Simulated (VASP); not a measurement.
# Ni3Ge (Pm-3m) in VASP: relaxation of cell and atoms with r2SCAN

Aim: the relaxation of cell and atoms of Ni3Ge with r2SCAN.

All numbers are computed with VASP 6.6.1; they aren't measurements. Logs are shortened: lines on timing, memory, paths and dates and some standing lists are left out, and cuts for length are marked.

## 1. The cell of the first run

The structure is cubic, space group Pm-3m (No. 221). The conventional cell has a = 3.577 Å, b = 3.577 Å, c = 3.577 Å, α = 90.00°, β = 90.00°, γ = 90.00°. Ni (site symmetry 4/mmm) has 8 Ni at 2.53 Å and 4 Ge at 2.53 Å within 3.3 Å. Ge (site symmetry m-3m) has 12 Ni at 2.53 Å within 3.3 Å.

## 2. Relaxation of cell and atoms, r2SCAN

POSCAR

```
Ni3Ge
1.0
    3.5767474736      0.0000000000      0.0000000000
    0.0000000000      3.5767474736      0.0000000000
    0.0000000000      0.0000000000      3.5767474736
Ni Ge
3 1
Direct
    0.5000000000      0.0000000000      0.5000000000
    0.0000000000      0.5000000000      0.5000000000
    0.5000000000      0.5000000000      0.0000000000
    0.0000000000      0.0000000000      0.0000000000
```

INCAR.step1

```
ALGO = Normal
EDIFF = 1E-4
ENCUT = 600
GGA = PE
ISMEAR = 0
LASPH = True
LCHARG = False
LREAL = False
LWAVE = True
NELM = 60
PREC = Accurate
SIGMA = 0.1
```

INCAR.step2

```
ALGO = Normal
EDIFF = 1E-6
EDIFFG = -0.02
ENCUT = 600
IBRION = 2
ISIF = 3
ISMEAR = 0
ISTART = 1
LASPH = True
LCHARG = False
LMIXTAU = True
LREAL = False
LWAVE = False
METAGGA = R2SCAN
NELM = 60
NSW = 70
PREC = Accurate
SIGMA = 0.1
```

KPOINTS

```
k-points
0
Gamma
  14 14 14
```

Potentials or basis: VASP PAW PBE potentials, release 64 (Ni, Ge_d).

On the command line:

```
$ cat potpaw_PBE.64/Ni/POTCAR potpaw_PBE.64/Ge_d/POTCAR > POTCAR
$ cp INCAR.step1 INCAR
$ mpirun -np 1 vasp_std > vasp.out
$ cp INCAR.step2 INCAR
$ mpirun -np 1 vasp_std > vasp.out
```

OUTCAR:

```text
EDIFF = 1E-6
   EDIFFG = -0.02
   ENCUT = 600
   IBRION = 2
   ISIF = 3
   ISMEAR = 0
   ISTART = 1
   LASPH = True
   LREAL = False
   METAGGA = R2SCAN
   NELM = 60
   NSW = 70
   PREC = Accurate

 ion  position               nearest neighbor table
   1  0.500  0.000  0.500-   2 2.53   3 2.53   4 2.53   3 2.53   4 2.53   2 2.53   3 2.53   3 2.53
                             2 2.53   4 2.53   4 2.53   2 2.53
   2  0.000  0.500  0.500-   1 2.53   3 2.53   4 2.53   3 2.53   4 2.53   1 2.53   4 2.53   4 2.53
                             1 2.53   3 2.53   3 2.53   1 2.53
   3  0.500  0.500  0.000-   1 2.53   2 2.53   4 2.53   1 2.53   2 2.53   1 2.53   4 2.53   1 2.53
                             2 2.53   4 2.53   2 2.53   4 2.53
   4  0.000  0.000  0.000-   1 2.53   2 2.53   3 2.53   1 2.53   2 2.53   2 2.53   3 2.53   2 2.53
                             1 2.53   3 2.53   1 2.53   3 2.53

  LATTYP: Found a simple cubic cell.
 ALAT       =     3.5767474736

  Lattice vectors:

 A1 = (   3.5767474736,   0.0000000000,   0.0000000000)
 A2 = (   0.0000000000,   3.5767474736,   0.0000000000)
 A3 = (   0.0000000000,   0.0000000000,   3.5767474736)

Analysis of symmetry for initial positions (statically):
=====================================================================
 Subroutine PRICEL returns:
 Original cell was already a primitive cell.

 Routine SETGRP: Setting up the symmetry group for a
 simple cubic supercell.

 Subroutine GETGRP returns: Found 48 space group operations
 (whereof 48 operations were pure point group operations)
 out of a pool of 48 trial point group operations.

The static configuration has the point symmetry O_h .

Analysis of symmetry for dynamics (positions and initial velocities):
=====================================================================
 Subroutine PRICEL returns:
 Original cell was already a primitive cell.

 Routine SETGRP: Setting up the symmetry group for a
 simple cubic supercell.

 Subroutine GETGRP returns: Found 48 space group operations
 (whereof 48 operations were pure point group operations)
 out of a pool of 48 trial point group operations.

The dynamic configuration has the point symmetry O_h .

 Subroutine INISYM returns: Found 48 space group operations
 (whereof 48 operations are pure point group operations),
 and found     1 'primitive' translations

----------------------------------------------------------------------------------------

                                     Primitive cell

  volume of cell :      45.7578

  direct lattice vectors                    reciprocal lattice vectors
     3.576747474  0.000000000  0.000000000     0.279583618  0.000000000  0.000000000
     0.000000000  3.576747474  0.000000000     0.000000000  0.279583618  0.000000000
     0.000000000  0.000000000  3.576747474     0.000000000  0.000000000  0.279583618

  length of vectors
     3.576747474  3.576747474  3.576747474     0.279583618  0.279583618  0.279583618

  position of ions in fractional coordinates (direct lattice)
     0.500000000  0.000000000  0.500000000
     0.000000000  0.500000000  0.500000000
     0.500000000  0.500000000  0.000000000
     0.000000000  0.000000000  0.000000000

  ion indices of the primitive-cell ions
   primitive index   ion index
                 1           1
                 2           2
                 3           3
                 4           4

----------------------------------------------------------------------------------------

 KPOINTS: k-points

Automatic generation of k-mesh.
 Grid dimensions read from file:
 generate k-points for:   14   14   14

 Generating k-lattice:

  Cartesian coordinates                     Fractional coordinates (reciprocal lattice)
     0.019970258  0.000000000  0.000000000     0.071428571  0.000000000  0.000000000
     0.000000000  0.019970258  0.000000000     0.000000000  0.071428571  0.000000000
     0.000000000  0.000000000  0.019970258     0.000000000  0.000000000  0.071428571

  Length of vectors
     0.019970258  0.019970258  0.019970258

  Shift w.r.t. Gamma in fractional coordinates (k-lattice)
     0.000000000  0.000000000  0.000000000

 Subroutine IBZKPT returns following result:
 ===========================================

 Found    120 irreducible k-points:

 Following reciprocal coordinates:
            Coordinates               Weight
  0.000000  0.000000  0.000000      1.000000
  0.071429  0.000000  0.000000      6.000000
  0.142857  0.000000  0.000000      6.000000
  0.214286  0.000000  0.000000      6.000000
  0.285714  0.000000  0.000000      6.000000
  0.357143  0.000000  0.000000      6.000000
[... 16 lines left out ...]
  0.285714  0.214286  0.000000     24.000000
  0.357143  0.214286  0.000000     24.000000
 [... further k-points ...]
   k-points           NKPTS =    120   k-points in BZ     NKDIM =    120   number of bands    NBANDS=     26
   number of dos      NEDOS =    301   number of ions     NIONS =      4
   total plane-waves  NPLWV =  27000
   dimension x,y,z NGX =    30 NGY =   30 NGZ =   30
   dimension x,y,z NGXF=    60 NGYF=   60 NGZF=   60
   ions per type =               3   1
   NGX,Y,Z   is equivalent  to a cutoff of  13.94, 13.94, 13.94 a.u.
   NGXF,Y,Z  is equivalent  to a cutoff of  27.89, 27.89, 27.89 a.u.
 SYSTEM =  unknown system
   PREC   = accura    normal or accurate (medium, high low for compatibility)
   ISTART =      1    job   : 0-new  1-cont  2-samecut
   ICHARG =      0    charge: 1-file 2-atom 10-const
   ISPIN  =      1    spin polarized calculation?
   LNONCOLLINEAR =      F non collinear calculations
   LSORBIT =      F    spin-orbit coupling
   LASPH  =      T    aspherical Exc in radial PAW
   ENCUT  =  600.0 eV  44.10 Ry    6.64 a.u.   7.14  7.14  7.14*2*pi/ulx,y,z
   NELM   =     60;   NELMIN=  2; NELMDL=  0     # of ELM steps
   EDIFF  = 0.1E-05   stopping-criterion for ELM
   LREAL  =      F    real-space projection
   EDIFFG = -.2E-01   stopping-criterion for IOM
   NSW    =     70    number of steps for IOM
   IBRION =      2    ionic relax: 0-MD 1-quasi-New 2-CG
   NFREE  =      1    steps in history (QN), initial steepest desc. (CG)
   ISIF   =      3    stress and relaxation
   ISYM   =      2    0-nonsym 1-usesym 2-fastsym
   POTIM  = 0.5000    time-step for ionic-motion
   TEBEG  =    0.0;   TEEND  =   0.0 temperature during run
   PSTRESS=    0.0 pullay stress
   NELECT =      44.0000    total number of electrons
   NUPDOWN=      -1.0000    fix difference up-down
   EMIN   =  10.00;   EMAX   =-10.00  energy-range for DOS
   EFERMI =   0.00;   METHOD = LEGACY
   ISMEAR =     0;   SIGMA  =   0.10  broadening in eV -4-tet -1-fermi 0-gaus
   EFERMI_NEDOS =   21; number of points for ismear=-14 and -15
   IALGO  =     38    algorithm
   IMIX   =      4    mixing-type and parameters
     AMIX     =   0.40;   BMIX     =  1.00
     AMIX_MAG =   1.60;   BMIX_MAG =  1.00
  volume/ion in A,a.u.               =      11.44        77.20
  Fermi-wavevector in a.u.,A,eV,Ry     =   1.615861  3.053535 35.524922  2.611008
  Thomas-Fermi vector in A             =   2.710541
   LORBIT       =      0    0 simple, 1 ext, 2 COOP (PROOUT), +10 PAW based schemes
   METAGGA = R2SCAN    functional components
   LHFCALC =     F    Hartree Fock is set to
   AEXX    =    0.0000 exact exchange contribution
   IVDW    =     0    specifies the selected vdW correction
   LEPSILON=     F    determine dielectric tensor
   LRPA    =     F    only Hartree local field effects (RPA)
 conjugate gradient relaxation of ions
 non-spin polarized calculation
 Gauss-broadening in eV      SIGMA  =   0.10
  energy-cutoff  :      600.00
  volume of cell :       45.76
 maximum number of plane-waves:      1568
 NGX is ok and might be reduce to    30

--------------------------------------- Ionic step        1  -------------------------------------------

 number of electron      44.0000020 magnetization

 Free energy of the ion-electron system (eV)
  ---------------------------------------------------
  ext. energy  EPLUGINS =         0.00000000
  ---------------------------------------------------
  free energy    TOTEN  =       -50.71820475 eV

  energy without entropy =      -50.70753337  energy(sigma->0) =      -50.71286906

 E-fermi :   9.6109     XC(G=0): -14.4817

 val. band max:        9.5992176108   @ k =   0.1429   0.0714   0.0000
 cond. band min:       9.6128447581   @ k =   0.4286   0.4286   0.3571
 fundamental gap:      0.0136271473
 Fermi energy:         9.6108760336

 k-point     1 :       0.0000    0.0000    0.0000
  band No.  band energies     occupation
      1     -15.7860      2.00000
      2     -15.7860      2.00000
      3     -15.7735      2.00000
      4     -15.7735      2.00000
      5     -15.7735      2.00000
      6      -3.1268      2.00000
[... 18 lines left out ...]
     25      13.5536      0.00000
     26      16.5590      0.00000
[... 727 lines left out ...]
 POSITION                                       TOTAL-FORCE (eV/Angst)
 -----------------------------------------------------------------------------------
      1.74411      0.00000      1.74411        -0.000000      0.000000      0.000000
      0.00000      1.74411      1.74411         0.000000      0.000000      0.000000
      1.74411      1.74411      0.00000        -0.000000     -0.000000      0.000000
      0.00000      0.00000      0.00000        -0.000000     -0.000000      0.000000
 -----------------------------------------------------------------------------------
    total drift:                                0.000000      0.000000     -0.000000

  FREE ENERGIE OF THE ION-ELECTRON SYSTEM (eV)
  ---------------------------------------------------
  free  energy   TOTEN  =       -50.7105273250 eV

  energy  without entropy=      -50.7006082643  energy(sigma->0) =      -50.70556779

--------------------------------------- Ionic step        3  -------------------------------------------

 number of electron      43.9999955 magnetization

 Free energy of the ion-electron system (eV)
  ---------------------------------------------------
  ext. energy  EPLUGINS =         0.00000000
  ---------------------------------------------------
  free energy    TOTEN  =       -50.75617252 eV

  energy without entropy =      -50.74586925  energy(sigma->0) =      -50.75102088

 E-fermi :  10.1361     XC(G=0): -14.7322

 val. band max:       10.1352236961   @ k =   0.4286   0.4286   0.3571
 cond. band min:      10.1443068314   @ k =   0.0714   0.0714   0.0000
 fundamental gap:      0.0090831353
 Fermi energy:        10.1361029003

 k-point     1 :       0.0000    0.0000    0.0000
  band No.  band energies     occupation
      1     -15.2927      2.00000
      2     -15.2927      2.00000
      3     -15.2781      2.00000
      4     -15.2781      2.00000
      5     -15.2781      2.00000
      6      -2.9103      2.00000
[... 18 lines left out ...]
     25      14.4047      0.00000
     26      17.2882      0.00000
[... 689 lines left out ...]
 POSITION                                       TOTAL-FORCE (eV/Angst)
 -----------------------------------------------------------------------------------
      1.76689      0.00000      1.76689        -0.000000      0.000000      0.000000
      0.00000      1.76689      1.76689         0.000000      0.000000      0.000000
      1.76689      1.76689      0.00000        -0.000000     -0.000000      0.000000
      0.00000      0.00000      0.00000        -0.000000     -0.000000      0.000000
 -----------------------------------------------------------------------------------
    total drift:                                0.000000      0.000000     -0.000000

  FREE ENERGIE OF THE ION-ELECTRON SYSTEM (eV)
  ---------------------------------------------------
  free  energy   TOTEN  =       -50.7561725220 eV

  energy  without entropy=      -50.7458692478  energy(sigma->0) =      -50.75102088

 reached required accuracy - stopping structural energy minimisation
```

Run time: 17 min. Hardware: 1 thread of Oxide Virtual Turin-like, shared host; peak memory 0.26 GiB.

Results:

```yaml
Free_energy: -50.7562 eV
Relaxed_volume: 11.03 Å³/atom
Relaxed_cell: a = 3.534 Å, b = 3.534 Å, c = 3.534 Å, α = 90.00°, β = 90.00°, γ = 90.00°
Space_group_after_relaxing_to_0.1_Å: Pm-3m (No. 221)
Energy_gained_by_relaxing: 9.5 meV/atom
Ionic_steps: 3
Pressure_after_relaxing: 0.0 GPa
Band_gap_on_the_k_mesh: zero (bands 22 and 23 overlap by 0.26 eV)
```

Step by step:
```csv
step,energy change (eV),largest force (eV/Å),pressure (GPa),volume (Å³)
1,0.0000,0.0000,-7.19,45.76
2,0.0077,0.0000,9.11,42.44
3,-0.0380,0.0000,0.00,44.13
```

Final structure:
```
Ni Ge
1.0
     3.53377    0.00000    0.00000
     0.00000    3.53377    0.00000
     0.00000    0.00000    3.53377
Ni Ge
3 1
Direct
  0.50000 0.00000 0.50000
  0.00000 0.50000 0.50000
  0.50000 0.50000 0.00000
  0.00000 0.00000 0.00000
```

Caveat: the PAW data sets were made with another functional, which shifts forces and pressure a little.
